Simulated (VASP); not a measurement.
# CoO (R-3m) in VASP: further runs

The runs below take CoO through single point, with LDA, PBEsol, revPBE.

Program: VASP 6.6.1. These are calculated values, not measurements. Logs are shortened: lines on timing, memory, paths and dates and some standing lists are left out, and cuts for length are marked.

### Step 1. The cell of the first run

It takes space group R-3m (No. 166, trigonal). Conventional cell: a = 3.011 Å, b = 3.011 Å, c = 7.320 Å, α = 90.00°, β = 90.00°, γ = 120.00°. O (site symmetry -3m) has 6 Co at 2.12 Å within 2.8 Å. Within 2.8 Å of Co (site symmetry -3m) lie 6 O at 2.12 Å.

### Step 2. Single point, LDA, collinear spin, ferromagnetic start

INCAR reads:

```
SYSTEM = CoO
PREC = Accurate
ENCUT = 700
EDIFF = 1E-6
ISMEAR = 0
SIGMA = 0.05
LREAL = .False.
LASPH = .True.
NELM = 200
ALGO = Normal
ISIF = 2
LWAVE = .False.
LCHARG = .False.
ISPIN = 2
MAGMOM = 0 2
LORBIT = 11
LMAXMIX = 4
GGA = CA
NBANDS = 22
GGA_COMPAT = .False.
```

KPOINTS reads:

```
regular mesh
0
Gamma
  11 11 11
  0 0 0
```

POSCAR reads:

```
CoO
1.0
    1.5054695450      0.8691832471      2.4399269067
   -1.5054695450      0.8691832471      2.4399269067
    0.0000000000     -1.7383664941      2.4399269067
O Co
1 1
Direct
    0.5000000000      0.5000000001      0.5000000000
    0.0000000000      0.0000000000      0.0000000000
```

Potentials or basis: VASP PAW LDA potentials, release 64 (O, Co_sv).

Started as:

```
cat potpaw_LDA.64/O/POTCAR potpaw_LDA.64/Co_sv/POTCAR > POTCAR
mpirun -np 1 vasp_std > vasp.out
```

OUTCAR:

```text
SYSTEM = CoO
   PREC = Accurate
   ENCUT = 700
   EDIFF = 1E-6
   ISMEAR = 0
   LREAL = .False.
   LASPH = .True.
   NELM = 200
   ISIF = 2
   ISPIN = 2
   LORBIT = 11
   GGA = CA

 ion  position               nearest neighbor table
   1  0.500  0.500  0.500-   2 2.12   2 2.12   2 2.12   2 2.12   2 2.12   2 2.12
   2  0.000  0.000  0.000-   1 2.12   1 2.12   1 2.12   1 2.12   1 2.12   1 2.12

  LATTYP: Found a trigonal (rhomboedric) cell.
 ALAT       =     2.9958573694
 COS(alpha) =     0.4949531367

  Lattice vectors:

 A1 = (   1.5054695450,   0.8691832471,   2.4399269067)
 A2 = (  -1.5054695450,   0.8691832471,   2.4399269067)
 A3 = (   0.0000000000,  -1.7383664941,   2.4399269067)

Analysis of symmetry for initial positions (statically):
=====================================================================
 Subroutine PRICEL returns:
 Original cell was already a primitive cell.

 Routine SETGRP: Setting up the symmetry group for a
 trigonal (rhombohedral) supercell.

 Subroutine GETGRP returns: Found 12 space group operations
 (whereof 12 operations were pure point group operations)
 out of a pool of 12 trial point group operations.

The static configuration has the point symmetry D_3d.

Analysis of symmetry for dynamics (positions and initial velocities):
=====================================================================
 Subroutine PRICEL returns:
 Original cell was already a primitive cell.

 Routine SETGRP: Setting up the symmetry group for a
 trigonal (rhombohedral) supercell.

 Subroutine GETGRP returns: Found 12 space group operations
 (whereof 12 operations were pure point group operations)
 out of a pool of 12 trial point group operations.

The dynamic configuration has the point symmetry D_3d.

Analysis of structural, dynamic, and magnetic symmetry:
=====================================================================
 Subroutine PRICEL returns:
 Original cell was already a primitive cell.

 Routine SETGRP: Setting up the symmetry group for a
 trigonal (rhombohedral) supercell.

 Subroutine GETGRP returns: Found 12 space group operations
 (whereof 12 operations were pure point group operations)
 out of a pool of 12 trial point group operations.

The overall configuration has the point symmetry D_3d.

 Subroutine INISYM returns: Found 12 space group operations
 (whereof 12 operations are pure point group operations),
 and found     1 'primitive' translations

----------------------------------------------------------------------------------------

                                     Primitive cell

  volume of cell :      19.1563

  direct lattice vectors                    reciprocal lattice vectors
     1.505469545  0.869183247  2.439926907     0.332122295  0.191750896  0.136616114
    -1.505469545  0.869183247  2.439926907    -0.332122295  0.191750896  0.136616114
     0.000000000 -1.738366494  2.439926907     0.000000000 -0.383501793  0.136616114

  length of vectors
     2.995857369  2.995857369  2.995857369     0.407108815  0.407108815  0.407108815

  position of ions in fractional coordinates (direct lattice)
     0.500000000  0.500000000  0.500000000
     0.000000000  0.000000000  0.000000000

  ion indices of the primitive-cell ions
   primitive index   ion index
                 1           1
                 2           2

----------------------------------------------------------------------------------------

 KPOINTS: regular mesh

Automatic generation of k-mesh.
 Grid dimensions read from file:
 generate k-points for:   11   11   11

 Generating k-lattice:

  Cartesian coordinates                     Fractional coordinates (reciprocal lattice)
     0.030192936  0.017431900  0.012419647     0.090909091 -0.000000000 -0.000000000
    -0.030192936  0.017431900  0.012419647    -0.000000000  0.090909091 -0.000000000
     0.000000000 -0.034863799  0.012419647     0.000000000  0.000000000  0.090909091

  Length of vectors
     0.037009892  0.037009892  0.037009892

  Shift w.r.t. Gamma in fractional coordinates (k-lattice)
     0.000000000  0.000000000  0.000000000

 Subroutine IBZKPT returns following result:
 ===========================================

 Found    146 irreducible k-points:

 Following reciprocal coordinates:
            Coordinates               Weight
  0.000000  0.000000  0.000000      1.000000
  0.090909  0.000000 -0.000000      6.000000
  0.181818  0.000000  0.000000      6.000000
  0.272727 -0.000000 -0.000000      6.000000
  0.363636  0.000000  0.000000      6.000000
  0.454545  0.000000  0.000000      6.000000
[... 16 lines left out ...]
 -0.272727  0.181818  0.000000     12.000000
 -0.181818  0.181818  0.000000      6.000000
 [... further k-points ...]
   k-points           NKPTS =    146   k-points in BZ     NKDIM =    146   number of bands    NBANDS=     22
   number of dos      NEDOS =    301   number of ions     NIONS =      2
   total plane-waves  NPLWV =  21952
   dimension x,y,z NGX =    28 NGY =   28 NGZ =   28
   dimension x,y,z NGXF=    56 NGYF=   56 NGZF=   56
   ions per type =               1   1
   NGX,Y,Z   is equivalent  to a cutoff of  15.54, 15.54, 15.54 a.u.
   NGXF,Y,Z  is equivalent  to a cutoff of  31.08, 31.08, 31.08 a.u.
 SYSTEM =  CoO
   PREC   = accura    normal or accurate (medium, high low for compatibility)
   ISTART =      0    job   : 0-new  1-cont  2-samecut
   ICHARG =      2    charge: 1-file 2-atom 10-const
   ISPIN  =      2    spin polarized calculation?
   LNONCOLLINEAR =      F non collinear calculations
   LSORBIT =      F    spin-orbit coupling
   LASPH  =      T    aspherical Exc in radial PAW
   ENCUT  =  700.0 eV  51.45 Ry    7.17 a.u.   6.46  6.46  6.46*2*pi/ulx,y,z
   NELM   =    200;   NELMIN=  2; NELMDL= -5     # of ELM steps
   EDIFF  = 0.1E-05   stopping-criterion for ELM
   LREAL  =      F    real-space projection
   EDIFFG = 0.1E-04   stopping-criterion for IOM
   NSW    =      0    number of steps for IOM
   IBRION =     -1    ionic relax: 0-MD 1-quasi-New 2-CG
   NFREE  =      0    steps in history (QN), initial steepest desc. (CG)
   ISIF   =      2    stress and relaxation
   ISYM   =      2    0-nonsym 1-usesym 2-fastsym
   POTIM  = 0.5000    time-step for ionic-motion
   TEBEG  =    0.0;   TEEND  =   0.0 temperature during run
   PSTRESS=    0.0 pullay stress
   NELECT =      23.0000    total number of electrons
   NUPDOWN=      -1.0000    fix difference up-down
   EMIN   =  10.00;   EMAX   =-10.00  energy-range for DOS
   EFERMI =   0.00;   METHOD = LEGACY
   ISMEAR =     0;   SIGMA  =   0.05  broadening in eV -4-tet -1-fermi 0-gaus
   EFERMI_NEDOS =   21; number of points for ismear=-14 and -15
   IALGO  =     38    algorithm
   IMIX   =      4    mixing-type and parameters
     AMIX     =   0.40;   BMIX     =  1.00
     AMIX_MAG =   1.60;   BMIX_MAG =  1.00
  volume/ion in A,a.u.               =       9.58        64.64
  Fermi-wavevector in a.u.,A,eV,Ry     =   1.739991  3.288106 41.192569  3.027568
  Thomas-Fermi vector in A             =   2.812726
   LORBIT       =     11    0 simple, 1 ext, 2 COOP (PROOUT), +10 PAW based schemes
   GGA     = CA    functional components
   LHFCALC =     F    Hartree Fock is set to
   AEXX    =    0.0000 exact exchange contribution
   IVDW    =     0    specifies the selected vdW correction
   LEPSILON=     F    determine dielectric tensor
   LRPA    =     F    only Hartree local field effects (RPA)
 spin polarized calculation
 Gauss-broadening in eV      SIGMA  =   0.05
  energy-cutoff  :      700.00
  volume of cell :       19.16
 maximum number of plane-waves:       845
 NGX is ok and might be reduce to    28

 number of electron      23.0000008 magnetization       2.8051772

 Free energy of the ion-electron system (eV)
  ---------------------------------------------------
  ext. energy  EPLUGINS =         0.00000000
  ---------------------------------------------------
  free energy    TOTEN  =       -14.71818586 eV

  energy without entropy =      -14.71401502  energy(sigma->0) =      -14.71610044

 E-fermi :   8.7114     XC(G=0): -13.2647

 val. band max:        8.7083822617   @ k =   0.1818   0.0909   0.0000
 cond. band min:       8.7115438186   @ k =  -0.4545   0.2727  -0.0000
 fundamental gap:      0.0031615569
 Fermi energy:         8.7113632233

 spin component 1

 k-point     1 :       0.0000    0.0000    0.0000
  band No.  band energies     occupation
      1     -86.9404      1.00000
      2     -50.7538      1.00000
      3     -50.7538      1.00000
      4     -50.7466      1.00000
      5     -11.4801      1.00000
      6       5.3210      1.00000
[... 14 lines left out ...]
     21      30.0467      0.00000
     22      33.3795      0.00000
[... 552 lines left out ...]
  band No.  band energies     occupation
      1     -86.9377      1.00000
      2     -50.7755      1.00000
      3     -50.7618      1.00000
      4     -50.7508      1.00000
      5     -10.6992      1.00000
      6       1.8690      1.00000
[... 14 lines left out ...]
     21      36.2048      0.00000
     22      38.0099      0.00000

 [... further k-points ...]

 spin component 2

 k-point     1 :       0.0000    0.0000    0.0000
  band No.  band energies     occupation
      1     -84.2474      1.00000
      2     -48.1419      1.00000
      3     -48.1419      1.00000
      4     -48.1396      1.00000
      5     -10.9789      1.00000
      6       5.8824      1.00000
[... 14 lines left out ...]
     21      30.8670      0.00000
     22      34.1925      0.00000
[... 552 lines left out ...]
  band No.  band energies     occupation
      1     -84.2444      1.00000
      2     -48.1672      1.00000
      3     -48.1522      1.00000
      4     -48.1433      1.00000
      5     -10.1764      1.00000
      6       2.5506      1.00000
[... 14 lines left out ...]
     21      36.7552      0.00000
     22      38.5586      0.00000

 [... further k-points ...]

------------------------ aborting loop because EDIFF is reached ----------------------------------------

  FORCE on cell =-STRESS in cart. coord.  units (eV):
  Direction    XX          YY          ZZ          XY          YZ          ZX
  --------------------------------------------------------------------------------------
  -------------------------------------------------------------------------------------
  Total       -2.2930642     -2.2930642     -2.3178300      0.0000000     -0.0000000      0.0000000
  in kB     -191.7853377   -191.7853377   -193.8566856      0.0000000     -0.0000000      0.0000000
  external PRESSURE =    -192.4757870 kB  Pullay stress =       0.0000000 kB

 VOLUME and BASIS-vectors are now :
 -----------------------------------------------------------------------------
  energy-cutoff  :      700.00
  volume of cell :       19.16
      direct lattice vectors                 reciprocal lattice vectors
     1.505469545  0.869183247  2.439926907     0.332122295  0.191750896  0.136616114
    -1.505469545  0.869183247  2.439926907    -0.332122295  0.191750896  0.136616114
     0.000000000 -1.738366494  2.439926907     0.000000000 -0.383501793  0.136616114

 POSITION                                       TOTAL-FORCE (eV/Angst)
 -----------------------------------------------------------------------------------
     -0.00000      0.00000      3.65989         0.000000     -0.000000     -0.000000
      0.00000      0.00000      0.00000         0.000000      0.000000      0.000000
 -----------------------------------------------------------------------------------
    total drift:                                0.000000     -0.000000     -0.000000

  FREE ENERGIE OF THE ION-ELECTRON SYSTEM (eV)
  ---------------------------------------------------
  free  energy   TOTEN  =       -14.7181858559 eV

  energy  without entropy=      -14.7140150179  energy(sigma->0) =      -14.71610044

 total charge

# of ion       s       p       d       tot
------------------------------------------
    1        1.541   3.392   0.000   4.933
    2        2.144   6.061   6.695  14.900
--------------------------------------------------
tot          3.685   9.453   6.695  19.833

 magnetization (x)

# of ion       s       p       d       tot
------------------------------------------
    1        0.029   0.274   0.000   0.303
    2        0.013   0.009   2.368   2.390
--------------------------------------------------
tot          0.042   0.283   2.368   2.692
```

It took 1.8 min on 1 thread of Intel Xeon 6975P-C (Granite Rapids), shared host; peak memory 0.25 GiB.

What came out:

- Free energy: -14.7182 eV
- Pressure: -19.2 GPa
- Net moment: 2.81 μB per cell
- Site moments: O +0.30; Co +2.39 μB
- Valence electrons inside the program's atomic spheres: O 4.93; Co 14.90

Caveat: the cell stands under tension; a cell with one magnetic atom can't hold antiferromagnetic order, which such compounds often take; semilocal functionals often make such compounds metallic where correlation or magnetic order opens a gap, which also shifts bond lengths. With open d or f shells a metallic result of LDA can be an artefact of self-interaction; +U or a hybrid may open a gap.

### Step 3. Single point, PBEsol, collinear spin, ferromagnetic start

INCAR reads:

```
  ALGO = Normal
  EDIFF = 1E-6
  ENCUT = 700
  GGA = PS
  GGA_COMPAT = False
  ISIF = 2
  ISMEAR = -1
  ISPIN = 2
  LASPH = True
  LCHARG = False
  LMAXMIX = 4
  LORBIT = 11
  LREAL = False
  LWAVE = False
  MAGMOM = 1.5 0
  NBANDS = 22
  NELM = 200
  NUPDOWN = 1.5
  PREC = Accurate
  SIGMA = 0.05
```

KPOINTS reads:

```
k-points
0
Gamma
  9 9 9
```

POSCAR reads:

```
CoO
1.0
    1.5054695445      0.8691832468      2.4399269062
   -1.5054695445      0.8691832468      2.4399269062
    0.0000000000     -1.7383664936      2.4399269062
Co O
1 1
Direct
    0.0000000000      0.0000000000      0.0000000000
    0.5000000000      0.5000000000      0.5000000000
```

Potentials or basis: VASP PAW PBE potentials, release 64 (Co_sv, O).

Started as:

```
cat potpaw_PBE.64/Co_sv/POTCAR potpaw_PBE.64/O/POTCAR > POTCAR
mpirun -np 1 vasp_std > vasp.out
```

Wall time 2 min (1 thread of Intel Xeon 6975P-C (Granite Rapids), shared host); peak memory 0.23 GiB.

It converged, with:

```
Free energy                                           : -13.8225 eV
Pressure                                              : -21.9 GPa
Net moment                                            : 1.50 μB per cell
Site moments                                          : Co +1.41; O +0.03 μB
Valence electrons inside the program's atomic spheres : Co 14.95; O 4.91
```

Stress tensor (GPa, compression positive):
```
-21.99   0.00   0.00
  0.00 -21.99   0.00
  0.00   0.00 -21.83
```

Caveat: the cell stands under tension; the PAW data sets were made with another functional, which shifts forces and pressure a little; the total moment is fixed, so each spin has its own Fermi level and the state may be an excited one; a cell with one magnetic atom can't hold antiferromagnetic order, which such compounds often take.

### Step 4. Single point, PBEsol, collinear spin, ferromagnetic start

INCAR, as its differences from that of step 3:

```diff
@@ -14,6 +14,5 @@
   LWAVE = False
-  MAGMOM = 1.5 0
+  MAGMOM = 3.5 0
   NBANDS = 22
   NELM = 200
-  NUPDOWN = 1.5
   PREC = Accurate
```

KPOINTS reads:

```
k-points
0
Gamma
  11 11 11
```

POSCAR is that of step 3.

Started as:

```
cat potpaw_PBE.64/Co_sv/POTCAR potpaw_PBE.64/O/POTCAR > POTCAR
mpirun -np 1 vasp_std > vasp.out
```

It took 3.5 min on 1 thread of Intel Xeon Platinum 8488C (Sapphire Rapids), shared host; peak memory 0.27 GiB.

The run converged. Its results:

- Free energy: -14.0517 eV
- Pressure: -10.1 GPa
- Net moment: 2.93 μB per cell
- Site moments: Co +2.52; O +0.31 μB
- Valence electrons inside the program's atomic spheres: Co 14.88; O 4.96

Stress tensor (GPa, compression positive):
```
-10.01   0.00   0.00
  0.00 -10.01   0.00
  0.00   0.00 -10.39
```

Levels at points of the mesh, in eV from the Fermi level:
Spin up:
```tsv
k point	band 11	band 12	band 13	band 14	band 15	band 16
(0.00, 0.00, 0.00)	-3.19	-3.19	-3.15	0.82	16.50	17.80
```
Spin down:
```csv
k point,band 8,band 9,band 10,band 11,band 12,band 13
"(0.00, 0.00, 0.00)",-2.67,-1.14,-1.14,-1.11,-0.13,-0.13
```

Caveat: the cell stands under tension; the PAW data sets were made with another functional, which shifts forces and pressure a little; a cell with one magnetic atom can't hold antiferromagnetic order, which such compounds often take; semilocal functionals often make such compounds metallic where correlation or magnetic order opens a gap, which also shifts bond lengths. With open d or f shells a metallic result of PBEsol can be an artefact of self-interaction; +U or a hybrid may open a gap.

### Step 5. Single point, revPBE, collinear spin, ferromagnetic start

INCAR reads:

```
PREC = Accurate ; ENCUT = 700
EDIFF = 1E-6 ; ISMEAR = -1
SIGMA = 0.05 ; LREAL = False
LASPH = True ; NELM = 200
ALGO = Normal ; ISIF = 2
LWAVE = False ; LCHARG = True
ISPIN = 2 ; MAGMOM = 2 0
LORBIT = 11 ; LMAXMIX = 4
GGA = RE ; LELF = True
LVHAR = True ; NBANDS = 22
GGA_COMPAT = False
```

KPOINTS reads:

```
regular mesh
0
Gamma
  11 11 11
```

POSCAR is that of step 4.

Started as:

```
cat potpaw_PBE.64/Co_sv/POTCAR potpaw_PBE.64/O/POTCAR > POTCAR
mpirun -np 1 vasp_std > vasp.out
```

Run time: 3.5 min. Hardware: 1 thread of Intel Xeon Platinum 8375C at 2.90GHz (Ice Lake), shared host; peak memory 0.27 GiB.

It converged, with:

- Free energy: -12.4192 eV
- Pressure: 3.5 GPa
- Net moment: 2.92 μB per cell
- Site moments: Co +2.53; O +0.29 μB
- Valence electrons inside the program's atomic spheres: Co 14.88; O 5.00

Stress tensor (GPa, compression positive):
```
3.67 0.00 0.00
0.00 3.67 0.00
0.00 0.00 3.09
```

Levels at points of the mesh, in eV from the Fermi level:
Spin up:
```
           k point  band 11  band 12  band 13  band 14  band 15  band 16
(0.00, 0.00, 0.00)    -3.14    -3.14    -3.08     1.00    16.84    18.05
```
Spin down:
| k point | band 8 | band 9 | band 10 | band 11 | band 12 | band 13 |
| --- | --- | --- | --- | --- | --- | --- |
| (0.00, 0.00, 0.00) | -2.61 | -1.12 | -1.12 | -1.11 | 0.15 | 0.15 |

Caveat: the cell stands under pressure; the PAW data sets were made with another functional, which shifts forces and pressure a little; a cell with one magnetic atom can't hold antiferromagnetic order, which such compounds often take; semilocal functionals often make such compounds metallic where correlation or magnetic order opens a gap, which also shifts bond lengths.

### Step 6. The runs side by side

```csv
level,potentials or basis,fixed moment (μB),k mesh,smearing,gap on the mesh (eV),pressure (GPa),moment (μB)
LDA,"VASP PAW LDA potentials, release 64 (O, Co_sv)",-,11 × 11 × 11,gaussian 0.05 eV,none,-19.2,2.81
PBEsol,"VASP PAW PBE potentials, release 64 (Co_sv, O)",1.5,9 × 9 × 9,fermi-dirac 0.05 eV,-,-21.9,1.50
PBEsol,"VASP PAW PBE potentials, release 64 (Co_sv, O)",-,11 × 11 × 11,fermi-dirac 0.05 eV,none,-10.1,2.93
revPBE,"VASP PAW PBE potentials, release 64 (Co_sv, O)",-,11 × 11 × 11,fermi-dirac 0.05 eV,none,3.5,2.92
```

Alike in all rows: task single point; spin collinear, ferromagnetic start; cell as given; cutoff (eV) 700.

Caveats: a cell with one magnetic atom can't hold antiferromagnetic order, which such compounds often take; the cell stands under tension (at least some runs); semilocal functionals often make such compounds metallic where correlation or magnetic order opens a gap, which also shifts bond lengths (at least some runs); the PAW data sets were made with another functional, which shifts forces and pressure a little (at least some runs); the total moment is fixed, so each spin has its own Fermi level and the state may be an excited one (at least some runs); the cell stands under pressure (at least some runs).

Total energies depend on the potentials used, so only differences within one code and one set of settings carry meaning.
